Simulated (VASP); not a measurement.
A run of VASP 6.6.1:

File INCAR:

```
PREC = Accurate
ENCUT = 520
EDIFF = 1E-6
ISMEAR = 0
SIGMA = 0.04
LREAL = F
LASPH = T
NELM = 120
ALGO = Normal
ISIF = 2
LWAVE = F
LCHARG = T
LDIPOL = T
IDIPOL = 3
DIPOL = 0.5 0.5 0.616
GGA = PS
IVDW = 12
LELF = T
LVHAR = T
LVACPOTAV = T
NBANDS = 28
GGA_COMPAT = F
NELMDL = -8
```

The input KPOINTS:

```
regular mesh
0
Gamma
  12 12 1
```

File POSCAR:

```
Zr2CO2
1.0
    3.2230661436      0.0000000000      0.0000000000
   -1.6115330718      2.7912571584      0.0000000000
    0.0000000000      0.0000000000     26.0000000000
O Zr C
2 2 1
Direct
    0.3333333333      0.6666666667      0.5271138834
    0.0000000000      0.0000000000      0.7060709443
    0.0000000000      0.0000000000      0.5629193780
    0.3333333333      0.6666666667      0.6698964577
    0.6666666667      0.3333333333      0.6163955055
```

Potentials or basis: VASP PAW PBE potentials, release 64 (O, Zr_sv, C).

Run with:

```console
$ cat potpaw_PBE.64/O/POTCAR potpaw_PBE.64/Zr_sv/POTCAR potpaw_PBE.64/C/POTCAR > POTCAR
$ mpirun -np 1 vasp_std > vasp.out
```

Hardware: 1 thread of AMD EPYC 7R32 (Zen 2), on a shared host.

Q: How long does it take, and how much memory?

A: Wall time 3.3 min on 1 thread of AMD EPYC 7R32 (Zen 2), with other jobs on the host, peak memory 0.36 GiB. Counts: scf iterations 26, k points 19.
